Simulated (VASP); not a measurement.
# As (Pm-3m) in VASP: settings compared

Aim: see how the results for As move with the level of theory and the settings. Levels: PBE, PBEsol. Tasks: single point.

Program: VASP 6.6.1. These are calculated values, not measurements. Logs are shortened: lines on timing, memory, paths and dates and some standing lists are left out, and cuts for length are marked.

## (1) The cell of the first run

Symmetry: Pm-3m, No. 221, cubic system. The conventional cell has a = 2.729 Å, b = 2.729 Å, c = 2.729 Å, α = 90.00°, β = 90.00°, γ = 90.00°. As (site symmetry m-3m) has 6 As at 2.73 Å within 3.6 Å.

## (2) Single point, PBE

INCAR reads:

```
SYSTEM = As
PREC = Accurate ; ENCUT = 520
EDIFF = 1E-7 ; ISMEAR = -1
SIGMA = 0.03 ; LREAL = .False.
LASPH = .True. ; NELM = 100
ALGO = Normal ; ISIF = 2
LWAVE = .False. ; LCHARG = .False.
GGA = PE ; NBANDS = 8
```

KPOINTS reads:

```
regular mesh
0
Gamma
  13 13 13
  0 0 0
```

POSCAR reads:

```
As
1.0
    2.7293015630      0.0000000000      0.0000000000
    0.0000000000      2.7293015630      0.0000000000
    0.0000000000      0.0000000000      2.7293015630
As
1
Direct
    0.0000000000      0.0000000000      0.0000000000
```

Potentials or basis: VASP PAW PBE potentials, release 64 (As).

Launch:

```sh
$ cat potpaw_PBE.64/As/POTCAR > POTCAR
$ mpirun -np 1 vasp_std > vasp.out
```

OUTCAR:

```text
SYSTEM = As
   PREC = Accurate
   ENCUT = 520
   EDIFF = 1E-7
   ISMEAR = -1
   LREAL = .False.
   LASPH = .True.
   NELM = 100
   ISIF = 2
   GGA = PE

 ion  position               nearest neighbor table
   1  0.000  0.000  0.000-

  LATTYP: Found a simple cubic cell.
 ALAT       =     2.7293015630

  Lattice vectors:

 A1 = (   2.7293015630,   0.0000000000,   0.0000000000)
 A2 = (   0.0000000000,   2.7293015630,   0.0000000000)
 A3 = (   0.0000000000,   0.0000000000,   2.7293015630)

Analysis of symmetry for initial positions (statically):
=====================================================================
 Subroutine PRICEL returns:
 Original cell was already a primitive cell.

 Routine SETGRP: Setting up the symmetry group for a
 simple cubic supercell.

 Subroutine GETGRP returns: Found 48 space group operations
 (whereof 48 operations were pure point group operations)
 out of a pool of 48 trial point group operations.

The static configuration has the point symmetry O_h .

Analysis of symmetry for dynamics (positions and initial velocities):
=====================================================================
 Subroutine PRICEL returns:
 Original cell was already a primitive cell.

 Routine SETGRP: Setting up the symmetry group for a
 simple cubic supercell.

 Subroutine GETGRP returns: Found 48 space group operations
 (whereof 48 operations were pure point group operations)
 out of a pool of 48 trial point group operations.

The dynamic configuration has the point symmetry O_h .

 Subroutine INISYM returns: Found 48 space group operations
 (whereof 48 operations are pure point group operations),
 and found     1 'primitive' translations

----------------------------------------------------------------------------------------

                                     Primitive cell

  volume of cell :      20.3308

  direct lattice vectors                    reciprocal lattice vectors
     2.729301563  0.000000000  0.000000000     0.366394104  0.000000000  0.000000000
     0.000000000  2.729301563  0.000000000     0.000000000  0.366394104  0.000000000
     0.000000000  0.000000000  2.729301563     0.000000000  0.000000000  0.366394104

  length of vectors
     2.729301563  2.729301563  2.729301563     0.366394104  0.366394104  0.366394104

  position of ions in fractional coordinates (direct lattice)
     0.000000000  0.000000000  0.000000000

  ion indices of the primitive-cell ions
   primitive index   ion index
                 1           1

----------------------------------------------------------------------------------------

 KPOINTS: regular mesh

Automatic generation of k-mesh.
 Grid dimensions read from file:
 generate k-points for:   13   13   13

 Generating k-lattice:

  Cartesian coordinates                     Fractional coordinates (reciprocal lattice)
     0.028184162  0.000000000  0.000000000     0.076923077  0.000000000  0.000000000
     0.000000000  0.028184162  0.000000000     0.000000000  0.076923077  0.000000000
     0.000000000  0.000000000  0.028184162     0.000000000  0.000000000  0.076923077

  Length of vectors
     0.028184162  0.028184162  0.028184162

  Shift w.r.t. Gamma in fractional coordinates (k-lattice)
     0.000000000  0.000000000  0.000000000

 Subroutine IBZKPT returns following result:
 ===========================================

 Found     84 irreducible k-points:

 Following reciprocal coordinates:
            Coordinates               Weight
  0.000000  0.000000  0.000000      1.000000
  0.076923  0.000000  0.000000      6.000000
  0.153846  0.000000  0.000000      6.000000
  0.230769  0.000000  0.000000      6.000000
  0.307692  0.000000  0.000000      6.000000
  0.384615  0.000000  0.000000      6.000000
[... 16 lines left out ...]
  0.307692  0.307692  0.000000     12.000000
  0.384615  0.307692  0.000000     24.000000
 [... further k-points ...]
   k-points           NKPTS =     84   k-points in BZ     NKDIM =     84   number of bands    NBANDS=      8
   number of dos      NEDOS =    301   number of ions     NIONS =      1
   total plane-waves  NPLWV =   8000
   dimension x,y,z NGX =    20 NGY =   20 NGZ =   20
   dimension x,y,z NGXF=    40 NGYF=   40 NGZF=   40
   ions per type =               1
   NGX,Y,Z   is equivalent  to a cutoff of  12.18, 12.18, 12.18 a.u.
   NGXF,Y,Z  is equivalent  to a cutoff of  24.36, 24.36, 24.36 a.u.
 SYSTEM =  As
   PREC   = accura    normal or accurate (medium, high low for compatibility)
   ISTART =      0    job   : 0-new  1-cont  2-samecut
   ICHARG =      2    charge: 1-file 2-atom 10-const
   ISPIN  =      1    spin polarized calculation?
   LNONCOLLINEAR =      F non collinear calculations
   LSORBIT =      F    spin-orbit coupling
   LASPH  =      T    aspherical Exc in radial PAW
   ENCUT  =  520.0 eV  38.22 Ry    6.18 a.u.   5.07  5.07  5.07*2*pi/ulx,y,z
   NELM   =    100;   NELMIN=  2; NELMDL= -5     # of ELM steps
   EDIFF  = 0.1E-06   stopping-criterion for ELM
   LREAL  =      F    real-space projection
   EDIFFG = 0.1E-05   stopping-criterion for IOM
   NSW    =      0    number of steps for IOM
   IBRION =     -1    ionic relax: 0-MD 1-quasi-New 2-CG
   NFREE  =      0    steps in history (QN), initial steepest desc. (CG)
   ISIF   =      2    stress and relaxation
   ISYM   =      2    0-nonsym 1-usesym 2-fastsym
   POTIM  = 0.5000    time-step for ionic-motion
   TEBEG  =    0.0;   TEEND  =   0.0 temperature during run
   PSTRESS=    0.0 pullay stress
   NELECT =       5.0000    total number of electrons
   NUPDOWN=      -1.0000    fix difference up-down
   EMIN   =  10.00;   EMAX   =-10.00  energy-range for DOS
   EFERMI =   0.00;   METHOD = LEGACY
   ISMEAR =    -1;   SIGMA  =   0.03  broadening in eV -4-tet -1-fermi 0-gaus
   EFERMI_NEDOS =   21; number of points for ismear=-14 and -15
   IALGO  =     38    algorithm
   IMIX   =      4    mixing-type and parameters
     AMIX     =   0.40;   BMIX     =  1.00
     AMIX_MAG =   1.60;   BMIX_MAG =  1.00
  volume/ion in A,a.u.               =      20.33       137.20
  Fermi-wavevector in a.u.,A,eV,Ry     =   1.025683  1.938260 14.313687  1.052026
  Thomas-Fermi vector in A             =   2.159537
   LORBIT       =      0    0 simple, 1 ext, 2 COOP (PROOUT), +10 PAW based schemes
   GGA     = PE    functional components
   LHFCALC =     F    Hartree Fock is set to
   AEXX    =    0.0000 exact exchange contribution
   IVDW    =     0    specifies the selected vdW correction
   LEPSILON=     F    determine dielectric tensor
   LRPA    =     F    only Hartree local field effects (RPA)
 non-spin polarized calculation
  energy-cutoff  :      520.00
  volume of cell :       20.33
 maximum number of plane-waves:       555
   NGX = 11   NGY = 11   NGZ = 11

 number of electron       5.0000001 magnetization

 Free energy of the ion-electron system (eV)
  ---------------------------------------------------
  ext. energy  EPLUGINS =         0.00000000
  ---------------------------------------------------
  free energy    TOTEN  =        -4.57419579 eV

  energy without entropy =       -4.57333070  energy(sigma->0) =       -4.57376324

 E-fermi :   5.7143     XC(G=0): -10.3122

 val. band max:        5.6750119615   @ k =   0.3077   0.2308   0.1538
 cond. band min:       5.7957381060   @ k =   0.3077   0.2308   0.2308
 fundamental gap:      0.1207261445
 Fermi energy:         5.7143467789

 k-point     1 :       0.0000    0.0000    0.0000
  band No.  band energies     occupation
      1      -9.1143      2.00000
      2       9.6605      0.00000
      3       9.6605      0.00000
      4       9.6605      0.00000
      5      14.0867      0.00000
      6      14.0867      0.00000
      7      15.9204      0.00000
      8      30.1676      0.00000

 k-point     2 :       0.0769    0.0000    0.0000
  band No.  band energies     occupation
      1      -9.0082      2.00000
      2       8.3427      0.00000
      3       9.7533      0.00000
      4       9.7533      0.00000
      5      14.1822      0.00000
      6      14.9688      0.00000
      7      16.6414      0.00000
      8      28.5372      0.00000

 k-point     3 :       0.1538    0.0000    0.0000
  band No.  band energies     occupation
      1      -8.6936      2.00000
      2       6.0700      0.00001
      3      10.0239      0.00000
      4      10.0239      0.00000
      5      14.4649      0.00000
      6      15.6455      0.00000
      7      19.0585      0.00000
      8      26.2905      0.00000

 k-point     4 :       0.2308    0.0000    0.0000
  band No.  band energies     occupation
      1      -8.1832      2.00000
      2       3.8091      2.00000
      3      10.4458      0.00000
      4      10.4458      0.00000
      5      14.9201      0.00000
      6      16.2483      0.00000
      7      21.8292      0.00000
      8      24.2155      0.00000

 k-point     5 :       0.3077    0.0000    0.0000
  band No.  band energies     occupation
      1      -7.5108      2.00000
      2       1.7716      2.00000
      3      10.9634      0.00000
      4      10.9634      0.00000
      5      15.5115      0.00000
      6      17.0162      0.00000
      7      22.4403      0.00000
      8      22.4403      0.00000
[... 177 lines left out ...]
 k-point    22 :       0.4615    0.2308    0.0000
  band No.  band energies     occupation
      1      -5.2465      2.00000
      2      -0.0782      2.00000
      3       6.3695      0.00000
      4      12.5628      0.00000
      5      12.8509      0.00000
      6      18.9372      0.00000
      7      21.1648      0.00000
      8      21.9391      0.00000

 k-point    23 :       0.3077    0.3077    0.0000
  band No.  band energies     occupation
      1      -5.9021      2.00000
      2       3.0034      2.00000
      3       3.5157      2.00000
      4      12.2381      0.00000
      5      13.2775      0.00000
      6      18.1212      0.00000
      7      23.5234      0.00000
      8      24.1515      0.00000

 k-point    24 :       0.3846    0.3077    0.0000
  band No.  band energies     occupation
      1      -5.1488      2.00000
      2       1.5629      2.00000
      3       3.9168      2.00000
      4      11.7885      0.00000
      5      12.7306      0.00000
      6      18.9422      0.00000
      7      22.4775      0.00000
      8      23.7614      0.00000

 [... further k-points ...]

------------------------ aborting loop because EDIFF is reached ----------------------------------------

  FORCE on cell =-STRESS in cart. coord.  units (eV):
  Direction    XX          YY          ZZ          XY          YZ          ZX
  --------------------------------------------------------------------------------------
  -------------------------------------------------------------------------------------
  Total        0.0232407      0.0232407      0.0232407     -0.0000000     -0.0000000     -0.0000000
  in kB        1.8314898      1.8314898      1.8314898     -0.0000000     -0.0000000     -0.0000000
  external PRESSURE =       1.8314898 kB  Pullay stress =       0.0000000 kB

 VOLUME and BASIS-vectors are now :
 -----------------------------------------------------------------------------
  energy-cutoff  :      520.00
  volume of cell :       20.33
      direct lattice vectors                 reciprocal lattice vectors
     2.729301563  0.000000000  0.000000000     0.366394104  0.000000000  0.000000000
     0.000000000  2.729301563  0.000000000     0.000000000  0.366394104  0.000000000
     0.000000000  0.000000000  2.729301563     0.000000000  0.000000000  0.366394104

 POSITION                                       TOTAL-FORCE (eV/Angst)
 -----------------------------------------------------------------------------------
      0.00000      0.00000      0.00000         0.000000      0.000000      0.000000
 -----------------------------------------------------------------------------------
    total drift:                               -0.000000     -0.000000      0.000000

  FREE ENERGIE OF THE ION-ELECTRON SYSTEM (eV)
  ---------------------------------------------------
  free  energy   TOTEN  =        -4.5741957868 eV

  energy  without entropy=       -4.5733307005  energy(sigma->0) =       -4.57376324
```

It took 6.5 s on 1 thread of Intel Xeon Platinum 8488C (Sapphire Rapids), shared host; peak memory 0.13 GiB.

What came out:

| Item | Value |
| --- | --- |
| Free energy | -4.5742 eV |
| Pressure | 0.2 GPa |

Levels at points of the mesh, in eV from the Fermi level:
| k point | band 1 | band 2 | band 3 | band 4 | band 5 | band 6 |
| --- | --- | --- | --- | --- | --- | --- |
| (0.00, 0.00, 0.00) | -14.83 | 3.95 | 3.95 | 3.95 | 8.37 | 8.37 |

## (3) Single point, PBEsol

INCAR reads:

```
PREC     = Accurate       # precision mode
ENCUT    = 520            # plane-wave cutoff, eV
EDIFF    = 1E-6           # SCF threshold, eV
ISMEAR   = -1             # smearing method
SIGMA    = 0.03           # smearing width, eV
LREAL    = False          # projectors in reciprocal space
LASPH    = True           # aspherical terms in the spheres
NELM     = 60             # most SCF steps
ALGO     = Normal         # electronic algorithm
ISIF     = 2              # what is computed and relaxed
LWAVE    = False          # write WAVECAR
LCHARG   = False          # write CHGCAR
GGA      = PS             # functional
NBANDS   = 8              # bands
```

KPOINTS reads:

```
regular mesh
0
Gamma
  13 13 13
```

POSCAR is that of step 2.

Potentials or basis: VASP PAW PBE potentials, release 64 (As).

Launch:

```sh
$ cat potpaw_PBE.64/As/POTCAR > POTCAR
$ mpirun -np 1 vasp_std > vasp.out
```

It took 4.6 s on 1 thread of Intel Xeon Platinum 8488C (Sapphire Rapids), shared host; peak memory 0.13 GiB.

It converged, with:

```yaml
Free_energy: -5.0411 eV
Pressure: -3.3 GPa
```

Levels at points of the mesh, in eV from the Fermi level:
| k point | band 1 | band 2 | band 3 | band 4 | band 5 | band 6 | band 7 |
| --- | --- | --- | --- | --- | --- | --- | --- |
| (0.00, 0.00, 0.00) | -14.83 | 3.95 | 3.95 | 3.95 | 8.39 | 8.39 | 10.06 |

Caveat: the PAW data sets were made with another functional, which shifts forces and pressure a little.
